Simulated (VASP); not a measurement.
# MgZn2Te3 (P6_3mc) in VASP: single point with PBE

Aim: the single point of MgZn2Te3 with PBE.

Program: VASP 6.6.1. These are calculated values, not measurements. Logs are shortened: lines on timing, memory, paths and dates and some standing lists are left out, and cuts for length are marked.

### Step 1. The cell of the first run

Symmetry: P6_3mc, No. 186, hexagonal system. Conventional cell: a = 4.433 Å, b = 4.433 Å, c = 21.977 Å, α = 90.00°, β = 90.00°, γ = 120.00°. Mg (site symmetry 3m) has 4 Te at 2.77 to 2.83 Å within 3.6 Å. Within 3.5 Å of Zn (site symmetry 3m) lie 4 Te at 2.68 to 2.70 Å. Within 3.5 Å of Zn (site symmetry 3m) lie 4 Te at 2.68 to 2.71 Å. Te (site symmetry 3m) has 3 Zn at 2.71 Å and 1 Mg at 2.83 Å within 3.6 Å. Within 3.5 Å of Te (site symmetry 3m) lie 1 Zn at 2.68 Å and 3 Mg at 2.77 Å. Within 3.5 Å of Te (site symmetry 3m) lie 4 Zn at 2.68 to 2.70 Å.

### Step 2. Single point, PBE

File INCAR:

```
ALGO = Normal
EDIFF = 1E-6
ENCUT = 520
GGA = PE
ISIF = 2
ISMEAR = 0
LASPH = T
LCHARG = F
LREAL = F
LWAVE = F
NBANDS = 56
NELM = 100
PREC = Accurate
SIGMA = 0.02
```

File KPOINTS:

```
k-points
0
Gamma
  6 6 2
```

File POSCAR:

```
MgZn2Te3
1.0
    4.4330759707      0.0000000000      0.0000000000
   -2.2165379853      3.8391564075      0.0000000000
    0.0000000000      0.0000000000     21.9772521231
Mg Zn Te
2 4 6
Direct
    0.3333333333      0.6666666667      0.0023195412
    0.6666666667      0.3333333333      0.5023195412
    0.3333333333      0.6666666667      0.3326626189
    0.3333333333      0.6666666667      0.6711026003
    0.6666666667      0.3333333333      0.1711026003
    0.6666666667      0.3333333333      0.8326626189
    0.3333333333      0.6666666667      0.1310580261
    0.3333333333      0.6666666667      0.4546274844
    0.3333333333      0.6666666667      0.7932297190
    0.6666666667      0.3333333333      0.2932297190
    0.6666666667      0.3333333333      0.6310580261
    0.6666666667      0.3333333333      0.9546274844
```

Potentials or basis: VASP PAW PBE potentials, release 64 (Mg, Zn, Te).

Started as:

```
$ cat potpaw_PBE.64/Mg/POTCAR potpaw_PBE.64/Zn/POTCAR potpaw_PBE.64/Te/POTCAR > POTCAR
$ mpirun -np 1 vasp_std > vasp.out
```

OUTCAR:

```text
EDIFF = 1E-6
   ENCUT = 520
   GGA = PE
   ISIF = 2
   ISMEAR = 0
   LASPH = T
   LREAL = F
   NELM = 100
   PREC = Accurate

 ion  position               nearest neighbor table
   1  0.333  0.667  0.002-  12 2.77  12 2.77  12 2.77   7 2.83
   2  0.667  0.333  0.502-   8 2.77   8 2.77   8 2.77  11 2.83
   3  0.333  0.667  0.333-   8 2.68  10 2.70  10 2.70  10 2.70
   4  0.333  0.667  0.671-   9 2.68  11 2.71  11 2.71  11 2.71
   5  0.667  0.333  0.171-  10 2.68   7 2.71   7 2.71   7 2.71
   6  0.667  0.333  0.833-  12 2.68   9 2.70   9 2.70   9 2.70
   7  0.333  0.667  0.131-   5 2.71   5 2.71   5 2.71   1 2.83
   8  0.333  0.667  0.455-   3 2.68   2 2.77   2 2.77   2 2.77
   9  0.333  0.667  0.793-   4 2.68   6 2.70   6 2.70   6 2.70
  10  0.667  0.333  0.293-   5 2.68   3 2.70   3 2.70   3 2.70
  11  0.667  0.333  0.631-   4 2.71   4 2.71   4 2.71   2 2.83
  12  0.667  0.333  0.955-   6 2.68   1 2.77   1 2.77   1 2.77

  LATTYP: Found a hexagonal cell.
 ALAT       =     4.4330759707
 C/A-ratio  =     4.9575627100

  Lattice vectors:

 A1 = (   4.4330759707,   0.0000000000,   0.0000000000)
 A2 = (  -2.2165379853,   3.8391564075,   0.0000000000)
 A3 = (   0.0000000000,   0.0000000000,  21.9772521231)

Analysis of symmetry for initial positions (statically):
=====================================================================
 Subroutine PRICEL returns:
 Original cell was already a primitive cell.

 Routine SETGRP: Setting up the symmetry group for a
 hexagonal supercell.

 Subroutine GETGRP returns: Found 12 space group operations
 (whereof  6 operations were pure point group operations)
 out of a pool of 24 trial point group operations.

The static configuration has the point symmetry C_3v.
 The point group associated with its full space group is C_6v.

Analysis of symmetry for dynamics (positions and initial velocities):
=====================================================================
 Subroutine PRICEL returns:
 Original cell was already a primitive cell.

 Routine SETGRP: Setting up the symmetry group for a
 hexagonal supercell.

 Subroutine GETGRP returns: Found 12 space group operations
 (whereof  6 operations were pure point group operations)
 out of a pool of 24 trial point group operations.

The dynamic configuration has the point symmetry C_3v.
 The point group associated with its full space group is C_6v.

 Subroutine INISYM returns: Found 12 space group operations
 (whereof  6 operations are pure point group operations),
 and found     1 'primitive' translations

----------------------------------------------------------------------------------------

                                     Primitive cell

  volume of cell :     374.0368

  direct lattice vectors                    reciprocal lattice vectors
     4.433075971  0.000000000  0.000000000     0.225577005  0.130236945  0.000000000
    -2.216537985  3.839156407  0.000000000     0.000000000  0.260473889  0.000000000
     0.000000000  0.000000000 21.977252123     0.000000000  0.000000000  0.045501594

  length of vectors
     4.433075971  4.433075971 21.977252123     0.260473889  0.260473889  0.045501594

  position of ions in fractional coordinates (direct lattice)
     0.333333333  0.666666667  0.002319541
     0.666666667  0.333333333  0.502319541
     0.333333333  0.666666667  0.332662619
     0.333333333  0.666666667  0.671102600
     0.666666667  0.333333333  0.171102600
     0.666666667  0.333333333  0.832662619
     0.333333333  0.666666667  0.131058026
     0.333333333  0.666666667  0.454627484
     0.333333333  0.666666667  0.793229719
     0.666666667  0.333333333  0.293229719
     0.666666667  0.333333333  0.631058026
     0.666666667  0.333333333  0.954627484

  ion indices of the primitive-cell ions
   primitive index   ion index
                 1           1
                 2           2
                 3           3
                 4           4
                 5           5
                 6           6
                 7           7
                 8           8
                 9           9
                10          10
                11          11
                12          12

----------------------------------------------------------------------------------------

 KPOINTS: k-points

Automatic generation of k-mesh.
 Grid dimensions read from file:
 generate k-points for:    6    6    2

 Generating k-lattice:

  Cartesian coordinates                     Fractional coordinates (reciprocal lattice)
     0.037596167  0.021706157  0.000000000     0.166666667  0.000000000  0.000000000
     0.000000000  0.043412315  0.000000000     0.000000000  0.166666667  0.000000000
     0.000000000  0.000000000  0.022750797     0.000000000  0.000000000  0.500000000

  Length of vectors
     0.043412315  0.043412315  0.022750797

  Shift w.r.t. Gamma in fractional coordinates (k-lattice)
     0.000000000  0.000000000  0.000000000

 Subroutine IBZKPT returns following result:
 ===========================================

 Found     14 irreducible k-points:

 Following reciprocal coordinates:
            Coordinates               Weight
  0.000000  0.000000  0.000000      1.000000
  0.166667  0.000000  0.000000      6.000000
  0.333333 -0.000000  0.000000      6.000000
  0.500000 -0.000000  0.000000      3.000000
  0.166667  0.166667  0.000000      6.000000
  0.333333  0.166667  0.000000     12.000000
  0.333333  0.333333  0.000000      2.000000
  0.000000  0.000000  0.500000      1.000000
  0.166667  0.000000  0.500000      6.000000
  0.333333 -0.000000  0.500000      6.000000
  0.500000 -0.000000  0.500000      3.000000
  0.166667  0.166667  0.500000      6.000000
  0.333333  0.166667  0.500000     12.000000
  0.333333  0.333333  0.500000      2.000000
   k-points           NKPTS =     14   k-points in BZ     NKDIM =     14   number of bands    NBANDS=     56
   number of dos      NEDOS =    301   number of ions     NIONS =     12
   total plane-waves  NPLWV = 217728
   dimension x,y,z NGX =    36 NGY =   36 NGZ =  168
   dimension x,y,z NGXF=    72 NGYF=   72 NGZF=  336
   ions per type =               2   4   6
   NGX,Y,Z   is equivalent  to a cutoff of  13.50, 13.50, 12.71 a.u.
   NGXF,Y,Z  is equivalent  to a cutoff of  27.00, 27.00, 25.42 a.u.
 SYSTEM =  unknown system
   PREC   = accura    normal or accurate (medium, high low for compatibility)
   ISTART =      0    job   : 0-new  1-cont  2-samecut
   ICHARG =      2    charge: 1-file 2-atom 10-const
   ISPIN  =      1    spin polarized calculation?
   LNONCOLLINEAR =      F non collinear calculations
   LSORBIT =      F    spin-orbit coupling
   LASPH  =      T    aspherical Exc in radial PAW
   ENCUT  =  520.0 eV  38.22 Ry    6.18 a.u.   8.24  8.24 40.86*2*pi/ulx,y,z
   NELM   =    100;   NELMIN=  2; NELMDL= -5     # of ELM steps
   EDIFF  = 0.1E-05   stopping-criterion for ELM
   LREAL  =      F    real-space projection
   EDIFFG = 0.1E-04   stopping-criterion for IOM
   NSW    =      0    number of steps for IOM
   IBRION =     -1    ionic relax: 0-MD 1-quasi-New 2-CG
   NFREE  =      0    steps in history (QN), initial steepest desc. (CG)
   ISIF   =      2    stress and relaxation
   ISYM   =      2    0-nonsym 1-usesym 2-fastsym
   POTIM  = 0.5000    time-step for ionic-motion
   TEBEG  =    0.0;   TEEND  =   0.0 temperature during run
   PSTRESS=    0.0 pullay stress
   NELECT =      88.0000    total number of electrons
   NUPDOWN=      -1.0000    fix difference up-down
   EMIN   =  10.00;   EMAX   =-10.00  energy-range for DOS
   EFERMI =   0.00;   METHOD = LEGACY
   ISMEAR =     0;   SIGMA  =   0.02  broadening in eV -4-tet -1-fermi 0-gaus
   EFERMI_NEDOS =   21; number of points for ismear=-14 and -15
   IALGO  =     38    algorithm
   IMIX   =      4    mixing-type and parameters
     AMIX     =   0.40;   BMIX     =  1.00
     AMIX_MAG =   1.60;   BMIX_MAG =  1.00
  volume/ion in A,a.u.               =      31.17       210.34
  Fermi-wavevector in a.u.,A,eV,Ry     =   1.010643  1.909838 13.896970  1.021398
  Thomas-Fermi vector in A             =   2.143644
   LORBIT       =      0    0 simple, 1 ext, 2 COOP (PROOUT), +10 PAW based schemes
   GGA     = PE    functional components
   LHFCALC =     F    Hartree Fock is set to
   AEXX    =    0.0000 exact exchange contribution
   IVDW    =     0    specifies the selected vdW correction
   LEPSILON=     F    determine dielectric tensor
   LRPA    =     F    only Hartree local field effects (RPA)
 non-spin polarized calculation
 Gauss-broadening in eV      SIGMA  =   0.02
  energy-cutoff  :      520.00
  volume of cell :      374.04
 maximum number of plane-waves:     10119
 NGX is ok and might be reduce to    36
   NGX = 17   NGY = 17   NGZ = 81

 number of electron      87.9999965 magnetization

 Free energy of the ion-electron system (eV)
  ---------------------------------------------------
  ext. energy  EPLUGINS =         0.00000000
  ---------------------------------------------------
  free energy    TOTEN  =       -33.32977390 eV

  energy without entropy =      -33.32977390  energy(sigma->0) =      -33.32977390

 E-fermi :   2.5887     XC(G=0):  -8.4023

 val. band max:        2.4792958714   @ k =   0.0000   0.0000   0.0000
 cond. band min:       3.7115964556   @ k =   0.0000   0.0000   0.0000
 fundamental gap:      1.2323005843
 Fermi energy:         2.5886958007

 k-point     1 :       0.0000    0.0000    0.0000
  band No.  band energies     occupation
      1      -8.6684      2.00000
      2      -8.6131      2.00000
      3      -8.3389      2.00000
      4      -8.1891      2.00000
      5      -7.9507      2.00000
      6      -7.8499      2.00000
[... 815 lines left out ...]
     55       8.3416      0.00000
     56       8.3416      0.00000

------------------------ aborting loop because EDIFF is reached ----------------------------------------

  FORCE on cell =-STRESS in cart. coord.  units (eV):
  Direction    XX          YY          ZZ          XY          YZ          ZX
  --------------------------------------------------------------------------------------
  -------------------------------------------------------------------------------------
  Total        0.0255373      0.0255373      0.0153529      0.0000000      0.0000000     -0.0000000
  in kB        0.1093882      0.1093882      0.0657637      0.0000000      0.0000000     -0.0000000
  external PRESSURE =       0.0948467 kB  Pullay stress =       0.0000000 kB

 VOLUME and BASIS-vectors are now :
 -----------------------------------------------------------------------------
  energy-cutoff  :      520.00
  volume of cell :      374.04
      direct lattice vectors                 reciprocal lattice vectors
     4.433075971  0.000000000  0.000000000     0.225577005  0.130236945  0.000000000
    -2.216537985  3.839156407  0.000000000     0.000000000  0.260473889  0.000000000
     0.000000000  0.000000000 21.977252123     0.000000000  0.000000000  0.045501594

 POSITION                                       TOTAL-FORCE (eV/Angst)
 -----------------------------------------------------------------------------------
     -0.00000      2.55944      0.05098         0.000000     -0.000000      0.006821
      2.21654      1.27972     11.03960        -0.000000      0.000000      0.006821
     -0.00000      2.55944      7.31101        -0.000000      0.000000     -0.001804
     -0.00000      2.55944     14.74899        -0.000000      0.000000     -0.002857
      2.21654      1.27972      3.76036         0.000000     -0.000000     -0.002857
      2.21654      1.27972     18.29964         0.000000     -0.000000     -0.001804
     -0.00000      2.55944      2.88030        -0.000000      0.000000     -0.018222
     -0.00000      2.55944      9.99146        -0.000000      0.000000      0.012817
     -0.00000      2.55944     17.43301         0.000000     -0.000000      0.003245
      2.21654      1.27972      6.44438         0.000000     -0.000000      0.003245
      2.21654      1.27972     13.86892         0.000000     -0.000000     -0.018222
      2.21654      1.27972     20.98009         0.000000     -0.000000      0.012817
 -----------------------------------------------------------------------------------
    total drift:                               -0.000000      0.000000     -0.000303

  FREE ENERGIE OF THE ION-ELECTRON SYSTEM (eV)
  ---------------------------------------------------
  free  energy   TOTEN  =       -33.3297738987 eV

  energy  without entropy=      -33.3297738987  energy(sigma->0) =      -33.32977390
```

Wall time 5.7 min (1 thread of Oxide Virtual Turin-like, shared host); peak memory 0.61 GiB.

Results:

```yaml
Free_energy: -33.3298 eV
Pressure: 0.0 GPa
Largest_force: 0.018 eV/Å
Band_gap_on_the_k_mesh: 1.23 eV
```

Forces in eV/Å, atoms in the order of the input:
```
Mg   0.000  0.000  0.007
Mg   0.000  0.000  0.007
Zn   0.000  0.000 -0.002
Zn   0.000  0.000 -0.003
Zn   0.000  0.000 -0.003
Zn   0.000  0.000 -0.002
Te   0.000  0.000 -0.018
Te   0.000  0.000  0.013
Te   0.000  0.000  0.003
Te   0.000  0.000  0.003
Te   0.000  0.000 -0.018
Te   0.000  0.000  0.013
```

Caveat: spin-orbit coupling is left out, which moves the levels of the heavy elements.
